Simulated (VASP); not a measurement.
Here is a VASP 6.6.1 calculation.

Contents of INCAR:

```
PREC = Accurate
ENCUT = 500
EDIFF = 1E-6
ISMEAR = -1
SIGMA = 0.1
LREAL = False
LASPH = True
NELM = 120
ALGO = Normal
ISIF = 2
LWAVE = False
LCHARG = False
NBANDS = 20
GGA_COMPAT = False
```

KPOINTS

```
regular mesh
0
Gamma
  8 8 5
```

File POSCAR:

```
TaRu
1.0
    2.1201382312     -2.1201502104      0.0000000000
    2.1201382312      2.1201502104      0.0000000000
    0.0000000000      0.0000000000      3.3795156529
Ta Ru
1 1
Direct
    0.5000000000      0.5000000000      0.5000000000
    0.0000000000      0.0000000000      0.0000000000
```

Potentials or basis: VASP PAW LDA potentials, release 64 (Ta_pv, Ru_pv).

Run with:

```bash
$ cat potpaw_LDA.64/Ta_pv/POTCAR potpaw_LDA.64/Ru_pv/POTCAR > POTCAR
$ mpirun -np 1 vasp_std > vasp.out
```

(1) Estimate the pressure.

(2) Predict the band gap on the k mesh.

Results:

(1) 1.0 GPa.

(2) zero (an odd number of electrons rules out a gap without spin polarisation).

Caveat: the k points lie up to 0.37 Å⁻¹ apart, too coarse for converged energies and pressures of a metal; spin-orbit coupling is left out, which moves the levels of the heavy elements.

The LDA single point behind this (2 atoms in its input) took 9.8 s of wall time on one MPI rank of Intel Xeon 8481C. The host was shared with other jobs.
